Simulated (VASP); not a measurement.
# Br (C2/c) in VASP: single point with PBEsol

Aim: the single point of Br with PBEsol.

Everything below comes from runs of VASP 6.6.1. Logs are shortened: lines on timing, memory, paths and dates and some standing lists are left out, and cuts for length are marked.

## Step 1: The cell of the first run

It takes space group C2/c (No. 15, monoclinic). The conventional cell has a = 7.188 Å, b = 4.030 Å, c = 8.530 Å, α = 90.00°, β = 90.10°, γ = 90.00°. Br (site symmetry 1) has 3 Br at 2.40 to 3.00 Å within 3.2 Å.

## Step 2: Single point, PBEsol

Contents of INCAR:

```
PREC = Accurate ; ENCUT = 520
EDIFF = 1E-7 ; ISMEAR = 0
SIGMA = 0.02 ; LREAL = False
LASPH = True ; NELM = 80
ALGO = Normal ; ISIF = 2
LWAVE = False ; LCHARG = True
GGA = PS ; LELF = True
LVHAR = True ; NBANDS = 22
```

Contents of KPOINTS:

```
Automatic mesh
0
Gamma
  8 8 4
```

Contents of POSCAR:

```
Br
1.0
    3.5694438398     -2.0150930971      0.4190715624
    3.5694438398      2.0150930971      0.4190715624
   -1.0095906715      0.0000000000      8.4697278215
Br
4
Direct
    0.8460243543      0.6538104684      0.1200967912
    0.3461895316      0.1539756457      0.3799032088
    0.1539756457      0.3461895316      0.8799032088
    0.6538104684      0.8460243543      0.6200967912
```

Potentials or basis: VASP PAW PBE potentials, release 64 (Br).

On the command line:

```bash
$ cat potpaw_PBE.64/Br/POTCAR > POTCAR
$ mpirun -np 1 vasp_std > vasp.out
```

OUTCAR:

```text
PREC = Accurate
   ENCUT = 520
   EDIFF = 1E-7
   ISMEAR = 0
   LREAL = False
   LASPH = True
   NELM = 80
   ISIF = 2
   GGA = PS

 ion  position               nearest neighbor table
   1  0.846  0.654  0.120-   3 2.40
   2  0.346  0.154  0.380-   4 2.40
   3  0.154  0.346  0.880-   1 2.40
   4  0.654  0.846  0.620-   2 2.40

  LATTYP: Found a base centered monoclinic cell.
 ALAT       =     7.1879205059
 B/A-ratio  =     0.5606887543
 C/A-ratio  =     1.1866696539
 COS(beta)  =    -0.0017698418

  Lattice vectors:

 A1 = (   3.5694438398,  -2.0150930971,   0.4190715624)
 A2 = (   3.5694438398,   2.0150930971,   0.4190715624)
 A3 = (  -1.0095906715,   0.0000000000,   8.4697278215)

Analysis of symmetry for initial positions (statically):
=====================================================================
 Subroutine PRICEL returns:
 Original cell was already a primitive cell.

 Routine SETGRP: Setting up the symmetry group for a
 base centered monoclinic supercell.

 Subroutine GETGRP returns: Found  4 space group operations
 (whereof  2 operations were pure point group operations)
 out of a pool of  4 trial point group operations.

The static configuration has the point symmetry S_2 .
 The point group associated with its full space group is C_2h.

Analysis of symmetry for dynamics (positions and initial velocities):
=====================================================================
 Subroutine PRICEL returns:
 Original cell was already a primitive cell.

 Routine SETGRP: Setting up the symmetry group for a
 base centered monoclinic supercell.

 Subroutine GETGRP returns: Found  4 space group operations
 (whereof  2 operations were pure point group operations)
 out of a pool of  4 trial point group operations.

The dynamic configuration has the point symmetry S_2 .
 The point group associated with its full space group is C_2h.

 Subroutine INISYM returns: Found  4 space group operations
 (whereof  2 operations are pure point group operations),
 and found     1 'primitive' translations

----------------------------------------------------------------------------------------

                                     Primitive cell

  volume of cell :     123.5466

  direct lattice vectors                    reciprocal lattice vectors
     3.569443840 -2.015093097  0.419071562     0.138144554 -0.248127494  0.016466816
     3.569443840  2.015093097  0.419071562     0.138144554  0.248127494  0.016466816
    -1.009590672  0.000000000  8.469727821    -0.013670440  0.000000000  0.116438033

  length of vectors
     4.120333784  4.120333784  8.529687139     0.284468499  0.284468499  0.117237778

  position of ions in fractional coordinates (direct lattice)
     0.846024354  0.653810468  0.120096791
     0.346189532  0.153975646  0.379903209
     0.153975646  0.346189532  0.879903209
     0.653810468  0.846024354  0.620096791

  ion indices of the primitive-cell ions
   primitive index   ion index
                 1           1
                 2           2
                 3           3
                 4           4

----------------------------------------------------------------------------------------

 KPOINTS: Automatic mesh

Automatic generation of k-mesh.
 Grid dimensions read from file:
 generate k-points for:    8    8    4

 Generating k-lattice:

  Cartesian coordinates                     Fractional coordinates (reciprocal lattice)
     0.017268069 -0.031015937  0.002058352     0.125000000 -0.000000000  0.000000000
     0.017268069  0.031015937  0.002058352    -0.000000000  0.125000000  0.000000000
    -0.003417610  0.000000000  0.029109508    -0.000000000 -0.000000000  0.250000000

  Length of vectors
     0.035558562  0.035558562  0.029309444

  Shift w.r.t. Gamma in fractional coordinates (k-lattice)
     0.000000000  0.000000000  0.000000000

 Subroutine IBZKPT returns following result:
 ===========================================

 Found     78 irreducible k-points:

 Following reciprocal coordinates:
            Coordinates               Weight
  0.000000  0.000000  0.000000      1.000000
  0.125000 -0.000000  0.000000      4.000000
  0.250000 -0.000000  0.000000      4.000000
  0.375000  0.000000  0.000000      4.000000
  0.500000 -0.000000  0.000000      2.000000
  0.125000  0.125000  0.000000      2.000000
[... 16 lines left out ...]
  0.125000  0.000000  0.250000      4.000000
  0.250000 -0.000000  0.250000      4.000000
 [... further k-points ...]
   k-points           NKPTS =     78   k-points in BZ     NKDIM =     78   number of bands    NBANDS=     22
   number of dos      NEDOS =    301   number of ions     NIONS =      4
   total plane-waves  NPLWV =  65536
   dimension x,y,z NGX =    32 NGY =   32 NGZ =   64
   dimension x,y,z NGXF=    64 NGYF=   64 NGZF=  128
   ions per type =               4
   NGX,Y,Z   is equivalent  to a cutoff of  12.91, 12.91, 12.47 a.u.
   NGXF,Y,Z  is equivalent  to a cutoff of  25.82, 25.82, 24.95 a.u.
 SYSTEM =  unknown system
   PREC   = accura    normal or accurate (medium, high low for compatibility)
   ISTART =      0    job   : 0-new  1-cont  2-samecut
   ICHARG =      2    charge: 1-file 2-atom 10-const
   ISPIN  =      1    spin polarized calculation?
   LNONCOLLINEAR =      F non collinear calculations
   LSORBIT =      F    spin-orbit coupling
   LASPH  =      T    aspherical Exc in radial PAW
   ENCUT  =  520.0 eV  38.22 Ry    6.18 a.u.   7.66  7.66 15.86*2*pi/ulx,y,z
   NELM   =     80;   NELMIN=  2; NELMDL= -5     # of ELM steps
   EDIFF  = 0.1E-06   stopping-criterion for ELM
   LREAL  =      F    real-space projection
   EDIFFG = 0.1E-05   stopping-criterion for IOM
   NSW    =      0    number of steps for IOM
   IBRION =     -1    ionic relax: 0-MD 1-quasi-New 2-CG
   NFREE  =      0    steps in history (QN), initial steepest desc. (CG)
   ISIF   =      2    stress and relaxation
   ISYM   =      2    0-nonsym 1-usesym 2-fastsym
   POTIM  = 0.5000    time-step for ionic-motion
   TEBEG  =    0.0;   TEEND  =   0.0 temperature during run
   PSTRESS=    0.0 pullay stress
   NELECT =      28.0000    total number of electrons
   NUPDOWN=      -1.0000    fix difference up-down
   EMIN   =  10.00;   EMAX   =-10.00  energy-range for DOS
   EFERMI =   0.00;   METHOD = LEGACY
   ISMEAR =     0;   SIGMA  =   0.02  broadening in eV -4-tet -1-fermi 0-gaus
   EFERMI_NEDOS =   21; number of points for ismear=-14 and -15
   IALGO  =     38    algorithm
   IMIX   =      4    mixing-type and parameters
     AMIX     =   0.40;   BMIX     =  1.00
     AMIX_MAG =   1.60;   BMIX_MAG =  1.00
  volume/ion in A,a.u.               =      30.89       208.43
  Fermi-wavevector in a.u.,A,eV,Ry     =   0.998123  1.886178 13.554788  0.996249
  Thomas-Fermi vector in A             =   2.130325
   LORBIT       =      0    0 simple, 1 ext, 2 COOP (PROOUT), +10 PAW based schemes
   GGA     = PS    functional components
   LHFCALC =     F    Hartree Fock is set to
   AEXX    =    0.0000 exact exchange contribution
   IVDW    =     0    specifies the selected vdW correction
   LEPSILON=     F    determine dielectric tensor
   LRPA    =     F    only Hartree local field effects (RPA)
 non-spin polarized calculation
 Gauss-broadening in eV      SIGMA  =   0.02
  energy-cutoff  :      520.00
  volume of cell :      123.55
 maximum number of plane-waves:      3355
   NGX = 15   NGY = 15   NGZ = 31

 number of electron      28.0000001 magnetization

 Free energy of the ion-electron system (eV)
  ---------------------------------------------------
  ext. energy  EPLUGINS =         0.00000000
  ---------------------------------------------------
  free energy    TOTEN  =        -7.39819525 eV

  energy without entropy =       -7.39819525  energy(sigma->0) =       -7.39819525

 E-fermi :   0.5514     XC(G=0):  -8.4894

 val. band max:        0.4661320707   @ k =   0.0000   0.0000   0.0000
 cond. band min:       1.6806129769   @ k =   0.1250  -0.0000   0.0000
 fundamental gap:      1.2144809062
 Fermi energy:         0.5514361430

 k-point     1 :       0.0000    0.0000    0.0000
  band No.  band energies     occupation
      1     -15.6593      2.00000
      2     -14.8859      2.00000
      3     -13.5486      2.00000
      4     -12.1271      2.00000
      5      -4.8961      2.00000
      6      -3.1957      2.00000
[... 14 lines left out ...]
     21       9.9683      0.00000
     22      10.3124      0.00000

 k-point     2 :       0.1250   -0.0000    0.0000
  band No.  band energies     occupation
      1     -15.5947      2.00000
      2     -14.8686      2.00000
      3     -13.4986      2.00000
      4     -12.1938      2.00000
      5      -4.8921      2.00000
      6      -3.4004      2.00000
[... 14 lines left out ...]
     21       9.6034      0.00000
     22       9.9420      0.00000

 k-point     3 :       0.2500   -0.0000    0.0000
  band No.  band energies     occupation
      1     -15.4183      2.00000
      2     -14.8390      2.00000
      3     -13.3598      2.00000
      4     -12.3796      2.00000
      5      -4.9309      2.00000
      6      -4.0066      2.00000
[... 14 lines left out ...]
     21       9.4867      0.00000
     22       9.7312      0.00000

 k-point     4 :       0.3750    0.0000    0.0000
  band No.  band energies     occupation
      1     -15.1831      2.00000
      2     -14.8546      2.00000
      3     -13.1570      2.00000
      4     -12.6393      2.00000
      5      -5.0214      2.00000
      6      -4.6241      2.00000
[... 14 lines left out ...]
     21      10.0563      0.00000
     22      11.0061      0.00000

 k-point     5 :       0.5000   -0.0000    0.0000
  band No.  band energies     occupation
      1     -14.9713      2.00000
      2     -14.9709      2.00000
      3     -12.9119      2.00000
      4     -12.9113      2.00000
      5      -4.9730      2.00000
      6      -4.9717      2.00000
[... 417 lines left out ...]
 k-point    22 :       0.0000    0.0000    0.2500
  band No.  band energies     occupation
      1     -15.5829      2.00000
      2     -15.0665      2.00000
      3     -13.2841      2.00000
      4     -12.3116      2.00000
      5      -4.6835      2.00000
      6      -3.5303      2.00000
[... 14 lines left out ...]
     21       9.9230      0.00000
     22      10.2295      0.00000

 k-point    23 :       0.1250    0.0000    0.2500
  band No.  band energies     occupation
      1     -15.5215      2.00000
      2     -15.0337      2.00000
      3     -13.2575      2.00000
      4     -12.3621      2.00000
      5      -4.7186      2.00000
      6      -3.7226      2.00000
[... 14 lines left out ...]
     21       9.4929      0.00000
     22       9.7352      0.00000

 k-point    24 :       0.2500   -0.0000    0.2500
  band No.  band energies     occupation
      1     -15.3557      2.00000
      2     -14.9596      2.00000
      3     -13.1847      2.00000
      4     -12.5058      2.00000
      5      -4.8170      2.00000
      6      -4.1170      2.00000
[... 14 lines left out ...]
     21       9.3879      0.00000
     22       9.5279      0.00000

 [... further k-points ...]
[... 5 lines left out ...]
  --------------------------------------------------------------------------------------
  -------------------------------------------------------------------------------------
  Total        0.0059028     -0.0051099      0.0500539      0.0000000      0.0000000     -0.0029864
  in kB        0.0765481     -0.0662657      0.6491092      0.0000000      0.0000000     -0.0387277
  external PRESSURE =       0.2197972 kB  Pullay stress =       0.0000000 kB

 VOLUME and BASIS-vectors are now :
 -----------------------------------------------------------------------------
  energy-cutoff  :      520.00
  volume of cell :      123.55
      direct lattice vectors                 reciprocal lattice vectors
     3.569443840 -2.015093097  0.419071562     0.138144554 -0.248127494  0.016466816
     3.569443840  2.015093097  0.419071562     0.138144554  0.248127494  0.016466816
    -1.009590672  0.000000000  8.469727821    -0.013670440  0.000000000  0.116438033

 POSITION                                       TOTAL-FORCE (eV/Angst)
 -----------------------------------------------------------------------------------
      5.23233     -0.38733      1.64573         0.000401      0.009860      0.008288
      1.40176     -0.38733      3.42728        -0.000401      0.009860     -0.008288
      0.89697      0.38733      7.66215        -0.000401     -0.009860     -0.008288
      4.72753      0.38733      5.88059         0.000401     -0.009860      0.008288
 -----------------------------------------------------------------------------------
    total drift:                               -0.000000     -0.000000      0.000000

  FREE ENERGIE OF THE ION-ELECTRON SYSTEM (eV)
  ---------------------------------------------------
  free  energy   TOTEN  =        -7.3981952538 eV

  energy  without entropy=       -7.3981952538  energy(sigma->0) =       -7.39819525
```

It took 4.9 min on 1 thread of Oxide Virtual Turin-like, shared host; peak memory 0.29 GiB.

Results:

```
Free energy            : -7.3982 eV
Pressure               : 0.0 GPa
Largest force          : 0.013 eV/Å
Band gap on the k mesh : 1.21 eV, indirect (least direct gap 1.28 eV)
```

Forces in eV/Å, atoms in the order of the input:
```
Br   0.000  0.010  0.008
Br   0.000  0.010 -0.008
Br   0.000 -0.010 -0.008
Br   0.000 -0.010  0.008
```

Caveat: the PAW data sets were made with another functional, which shifts forces and pressure a little. A k mesh can miss the band edges.
